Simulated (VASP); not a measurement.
# YNb4N (P4/mmm) in VASP: relaxation of cell and atoms with PBE

Aim: the relaxation of cell and atoms of YNb4N with PBE.

All numbers are computed with VASP 6.6.1; they aren't measurements. Logs are shortened: lines on timing, memory, paths and dates and some standing lists are left out, and cuts for length are marked.

### Step 1. The cell of the first run

The structure is tetragonal, space group P4/mmm (No. 123). The conventional cell has a = 3.891 Å, b = 3.891 Å, c = 7.877 Å, α = 90.00°, β = 90.00°, γ = 90.00°. Y (site symmetry 4/mmm) has 8 Nb at 3.27 Å and 4 Y at 3.89 Å within 4.3 Å. Within 3.1 Å of Nb (site symmetry 2mm) lie 2 N at 2.35 Å and 5 Nb at 2.62 to 2.75 Å. Within 3.1 Å of N (site symmetry 4/mmm) lie 8 Nb at 2.35 Å.

The cell was generated, and may not be a known phase.

### Step 2. Relaxation of cell and atoms, PBE

The input, INCAR:

```
SYSTEM = YNb4N
ALGO = Normal
EDIFF = 1E-6
EDIFFG = -0.01
ENCUT = 600
GGA = PE
IBRION = 2
ISIF = 3
ISMEAR = 0
LASPH = .True.
LCHARG = .False.
LREAL = .False.
LWAVE = .False.
NELM = 60
NSW = 100
PREC = Accurate
SIGMA = 0.1
```

The input, KPOINTS:

```
k-points
0
Gamma
  10 10 6
  0 0 0
```

The input, POSCAR:

```
YNb4N
1.0
    3.8909344917      0.0000000000      0.0000000000
    0.0000000000      3.8909344917      0.0000000000
    0.0000000000      0.0000000000      7.8774015860
Y Nb N
1 4 1
Direct
    0.5000000000      0.5000000000      0.5000000000
    0.0000000000      0.5000000000      0.8336987957
    0.5000000000      0.0000000000      0.8336987957
    0.0000000000      0.5000000000      0.1663012043
    0.5000000000      0.0000000000      0.1663012043
    0.0000000000      0.0000000000      0.0000000000
```

Potentials or basis: VASP PAW PBE potentials, release 64 (Y_sv, Nb_sv, N).

Run with:

```bash
> cat potpaw_PBE.64/Y_sv/POTCAR potpaw_PBE.64/Nb_sv/POTCAR potpaw_PBE.64/N/POTCAR > POTCAR
> mpirun -np 1 vasp_std > vasp.out
```

OUTCAR:

```text
SYSTEM = YNb4N
   EDIFF = 1E-6
   EDIFFG = -0.01
   ENCUT = 600
   GGA = PE
   IBRION = 2
   ISIF = 3
   ISMEAR = 0
   LASPH = .True.
   LREAL = .False.
   NELM = 60
   NSW = 100
   PREC = Accurate

 ion  position               nearest neighbor table
   1  0.500  0.500  0.500-   2 3.27   3 3.27   4 3.27   5 3.27   3 3.27   5 3.27   2 3.27   4 3.27

   2  0.000  0.500  0.834-   6 2.35   6 2.35   4 2.62   3 2.75   3 2.75   3 2.75   3 2.75   1 3.27
                             1 3.27
   3  0.500  0.000  0.834-   6 2.35   6 2.35   5 2.62   2 2.75   2 2.75   2 2.75   2 2.75   1 3.27
                             1 3.27
   4  0.000  0.500  0.166-   6 2.35   6 2.35   2 2.62   5 2.75   5 2.75   5 2.75   5 2.75   1 3.27
                             1 3.27
   5  0.500  0.000  0.166-   6 2.35   6 2.35   3 2.62   4 2.75   4 2.75   4 2.75   4 2.75   1 3.27
                             1 3.27
   6  0.000  0.000  0.000-   2 2.35   3 2.35   4 2.35   5 2.35   2 2.35   4 2.35   3 2.35   5 2.35

  LATTYP: Found a simple tetragonal cell.
 ALAT       =     3.8909344917
 C/A-ratio  =     2.0245526114

  Lattice vectors:

 A1 = (   3.8909344917,   0.0000000000,   0.0000000000)
 A2 = (   0.0000000000,   3.8909344917,   0.0000000000)
 A3 = (   0.0000000000,   0.0000000000,   7.8774015860)

Analysis of symmetry for initial positions (statically):
=====================================================================
 Subroutine PRICEL returns:
 Original cell was already a primitive cell.

 Routine SETGRP: Setting up the symmetry group for a
 simple tetragonal supercell.

 Subroutine GETGRP returns: Found 16 space group operations
 (whereof 16 operations were pure point group operations)
 out of a pool of 16 trial point group operations.

The static configuration has the point symmetry D_4h.

Analysis of symmetry for dynamics (positions and initial velocities):
=====================================================================
 Subroutine PRICEL returns:
 Original cell was already a primitive cell.

 Routine SETGRP: Setting up the symmetry group for a
 simple tetragonal supercell.

 Subroutine GETGRP returns: Found 16 space group operations
 (whereof 16 operations were pure point group operations)
 out of a pool of 16 trial point group operations.

The dynamic configuration has the point symmetry D_4h.

 Subroutine INISYM returns: Found 16 space group operations
 (whereof 16 operations are pure point group operations),
 and found     1 'primitive' translations

----------------------------------------------------------------------------------------

                                     Primitive cell

  volume of cell :     119.2589

  direct lattice vectors                    reciprocal lattice vectors
     3.890934492  0.000000000  0.000000000     0.257007668  0.000000000  0.000000000
     0.000000000  3.890934492  0.000000000     0.000000000  0.257007668  0.000000000
     0.000000000  0.000000000  7.877401586     0.000000000  0.000000000  0.126945413

  length of vectors
     3.890934492  3.890934492  7.877401586     0.257007668  0.257007668  0.126945413

  position of ions in fractional coordinates (direct lattice)
     0.500000000  0.500000000  0.500000000
     0.000000000  0.500000000  0.833698796
     0.500000000  0.000000000  0.833698796
     0.000000000  0.500000000  0.166301204
     0.500000000  0.000000000  0.166301204
     0.000000000  0.000000000  0.000000000

  ion indices of the primitive-cell ions
   primitive index   ion index
                 1           1
                 2           2
                 3           3
                 4           4
                 5           5
                 6           6

----------------------------------------------------------------------------------------

 KPOINTS: k-points

Automatic generation of k-mesh.
 Grid dimensions read from file:
 generate k-points for:   10   10    6

 Generating k-lattice:

  Cartesian coordinates                     Fractional coordinates (reciprocal lattice)
     0.025700767  0.000000000  0.000000000     0.100000000  0.000000000  0.000000000
     0.000000000  0.025700767  0.000000000     0.000000000  0.100000000  0.000000000
     0.000000000  0.000000000  0.021157569     0.000000000  0.000000000  0.166666667

  Length of vectors
     0.025700767  0.025700767  0.021157569

  Shift w.r.t. Gamma in fractional coordinates (k-lattice)
     0.000000000  0.000000000  0.000000000

 Subroutine IBZKPT returns following result:
 ===========================================

 Found     84 irreducible k-points:

 Following reciprocal coordinates:
            Coordinates               Weight
  0.000000  0.000000  0.000000      1.000000
  0.100000  0.000000  0.000000      4.000000
  0.200000  0.000000  0.000000      4.000000
  0.300000  0.000000  0.000000      4.000000
  0.400000  0.000000  0.000000      4.000000
  0.500000  0.000000  0.000000      2.000000
[... 16 lines left out ...]
  0.100000  0.000000  0.166667      8.000000
  0.200000  0.000000  0.166667      8.000000
 [... further k-points ...]
   k-points           NKPTS =     84   k-points in BZ     NKDIM =     84   number of bands    NBANDS=     40
   number of dos      NEDOS =    301   number of ions     NIONS =      6
   total plane-waves  NPLWV =  65536
   dimension x,y,z NGX =    32 NGY =   32 NGZ =   64
   dimension x,y,z NGXF=    64 NGYF=   64 NGZF=  128
   ions per type =               1   4   1
   NGX,Y,Z   is equivalent  to a cutoff of  13.67, 13.67, 13.51 a.u.
   NGXF,Y,Z  is equivalent  to a cutoff of  27.34, 27.34, 27.01 a.u.
 SYSTEM =  YNb4N
   PREC   = accura    normal or accurate (medium, high low for compatibility)
   ISTART =      0    job   : 0-new  1-cont  2-samecut
   ICHARG =      2    charge: 1-file 2-atom 10-const
   ISPIN  =      1    spin polarized calculation?
   LNONCOLLINEAR =      F non collinear calculations
   LSORBIT =      F    spin-orbit coupling
   LASPH  =      T    aspherical Exc in radial PAW
   ENCUT  =  600.0 eV  44.10 Ry    6.64 a.u.   7.77  7.77 15.73*2*pi/ulx,y,z
   NELM   =     60;   NELMIN=  2; NELMDL= -5     # of ELM steps
   EDIFF  = 0.1E-05   stopping-criterion for ELM
   LREAL  =      F    real-space projection
   EDIFFG = -.1E-01   stopping-criterion for IOM
   NSW    =    100    number of steps for IOM
   IBRION =      2    ionic relax: 0-MD 1-quasi-New 2-CG
   NFREE  =      1    steps in history (QN), initial steepest desc. (CG)
   ISIF   =      3    stress and relaxation
   ISYM   =      2    0-nonsym 1-usesym 2-fastsym
   POTIM  = 0.5000    time-step for ionic-motion
   TEBEG  =    0.0;   TEEND  =   0.0 temperature during run
   PSTRESS=    0.0 pullay stress
   NELECT =      68.0000    total number of electrons
   NUPDOWN=      -1.0000    fix difference up-down
   EMIN   =  10.00;   EMAX   =-10.00  energy-range for DOS
   EFERMI =   0.00;   METHOD = LEGACY
   ISMEAR =     0;   SIGMA  =   0.10  broadening in eV -4-tet -1-fermi 0-gaus
   EFERMI_NEDOS =   21; number of points for ismear=-14 and -15
   IALGO  =     38    algorithm
   IMIX   =      4    mixing-type and parameters
     AMIX     =   0.40;   BMIX     =  1.00
     AMIX_MAG =   1.60;   BMIX_MAG =  1.00
  volume/ion in A,a.u.               =      19.88       134.13
  Fermi-wavevector in a.u.,A,eV,Ry     =   1.357524  2.565348 25.073789  1.842872
  Thomas-Fermi vector in A             =   2.484435
   LORBIT       =      0    0 simple, 1 ext, 2 COOP (PROOUT), +10 PAW based schemes
   GGA     = PE    functional components
   LHFCALC =     F    Hartree Fock is set to
   AEXX    =    0.0000 exact exchange contribution
   IVDW    =     0    specifies the selected vdW correction
   LEPSILON=     F    determine dielectric tensor
   LRPA    =     F    only Hartree local field effects (RPA)
 conjugate gradient relaxation of ions
 non-spin polarized calculation
 Gauss-broadening in eV      SIGMA  =   0.10
  energy-cutoff  :      600.00
  volume of cell :      119.26
 maximum number of plane-waves:      4006
 NGX is ok and might be reduce to    32

--------------------------------------- Ionic step        1  -------------------------------------------

 number of electron      67.9999996 magnetization

 Free energy of the ion-electron system (eV)
  ---------------------------------------------------
  ext. energy  EPLUGINS =         0.00000000
  ---------------------------------------------------
  free energy    TOTEN  =       -53.31643355 eV

  energy without entropy =      -53.28832096  energy(sigma->0) =      -53.30237726

------------------------ aborting loop because EDIFF is reached ----------------------------------------

  FORCE on cell =-STRESS in cart. coord.  units (eV):
  Direction    XX          YY          ZZ          XY          YZ          ZX
  --------------------------------------------------------------------------------------
  -------------------------------------------------------------------------------------
  Total       -0.4188943     -0.4188943      0.4207344      0.0000000     -0.0000000      0.0000000
  in kB       -5.6276130     -5.6276130      5.6523332      0.0000000     -0.0000000      0.0000000
  external PRESSURE =      -1.8676309 kB  Pullay stress =       0.0000000 kB
[... 185 lines left out ...]
  energy  without entropy=      -53.2902163107  energy(sigma->0) =      -53.30456192

--------------------------------------- Ionic step        6  -------------------------------------------

 number of electron      67.9999995 magnetization

 Free energy of the ion-electron system (eV)
  ---------------------------------------------------
  ext. energy  EPLUGINS =         0.00000000
  ---------------------------------------------------
  free energy    TOTEN  =       -53.31895600 eV

  energy without entropy =      -53.29034599  energy(sigma->0) =      -53.30465099

 E-fermi :   8.0846     XC(G=0): -11.1593

 val. band max:        8.0836757205   @ k =   0.3000   0.2000   0.1667
 cond. band min:       8.0904409691   @ k =   0.2000   0.2000   0.0000
 fundamental gap:      0.0067652486
 Fermi energy:         8.0846186212

 k-point     1 :       0.0000    0.0000    0.0000
  band No.  band energies     occupation
      1     -46.9007      2.00000
      2     -46.7657      2.00000
      3     -46.5631      2.00000
      4     -46.4380      2.00000
      5     -34.3763      2.00000
      6     -23.4675      2.00000
[... 1021 lines left out ...]
     39      10.2162      0.00000
     40      10.3807      0.00000

 [... further k-points ...]

------------------------ aborting loop because EDIFF is reached ----------------------------------------

  FORCE on cell =-STRESS in cart. coord.  units (eV):
  Direction    XX          YY          ZZ          XY          YZ          ZX
  --------------------------------------------------------------------------------------
  -------------------------------------------------------------------------------------
  Total       -0.0148199     -0.0148199     -0.0048786      0.0000000      0.0000000     -0.0000000
  in kB       -0.1995832     -0.1995832     -0.0657019      0.0000000      0.0000000     -0.0000000
  external PRESSURE =      -0.1549561 kB  Pullay stress =       0.0000000 kB
[... 21 lines left out ...]
  FREE ENERGIE OF THE ION-ELECTRON SYSTEM (eV)
  ---------------------------------------------------
  free  energy   TOTEN  =       -53.3189559967 eV

  energy  without entropy=      -53.2903459919  energy(sigma->0) =      -53.30465099

 reached required accuracy - stopping structural energy minimisation
```

Run time: 27 min. Hardware: 1 thread of Intel Xeon Platinum 8488C (Sapphire Rapids), shared host; peak memory 0.6 GiB.

What came out:

- Free energy: -53.3190 eV
- Relaxed volume: 19.83 Å³/atom
- Relaxed cell: a = 3.880 Å, b = 3.880 Å, c = 7.903 Å, α = 90.00°, β = 90.00°, γ = 90.00°
- Space group after relaxing (to 0.1 Å): P4/mmm (No. 123)
- Energy gained by relaxing: 0.4 meV/atom
- Ionic steps: 6
- Pressure after relaxing: 0.0 GPa
- Largest force after relaxing: 0.005 eV/Å
- Band gap on the k mesh: zero (bands 34 and 35 overlap by 0.43 eV)

Forces on the atoms (eV/Å):
```
Y    0.000  0.000  0.000
Nb   0.000  0.000 -0.005
Nb   0.000  0.000 -0.005
Nb   0.000  0.000  0.005
Nb   0.000  0.000  0.005
N    0.000  0.000  0.000
```

Step by step:
```tsv
step	energy change (eV)	largest force (eV/Å)	pressure (GPa)	volume (Å³)
1	0.0000	0.0824	-0.19	119.26
2	-0.0025	0.0059	0.10	118.86
3	-0.0025	0.0119	0.10	118.89
4	-0.0025	0.0140	0.08	118.90
5	-0.0025	0.0100	-0.13	119.07
6	-0.0025	0.0048	-0.02	118.97
```

Final structure:
```cif
data_structure
_symmetry_space_group_name_H-M 'P 1'
_symmetry_Int_Tables_number 1
_cell_length_a 3.8799
_cell_length_b 3.8799
_cell_length_c 7.9030
_cell_angle_alpha 90.000
_cell_angle_beta 90.000
_cell_angle_gamma 90.000
_cell_volume 118.97
loop_
_atom_site_label
_atom_site_type_symbol
_atom_site_fract_x
_atom_site_fract_y
_atom_site_fract_z
_atom_site_occupancy
Y1 Y 0.50000 0.50000 0.50000 1
Nb1 Nb 0.00000 0.50000 0.83321 1
Nb2 Nb 0.50000 0.00000 0.83321 1
Nb3 Nb 0.00000 0.50000 0.16679 1
Nb4 Nb 0.50000 0.00000 0.16679 1
N1 N 0.00000 0.00000 0.00000 1
```
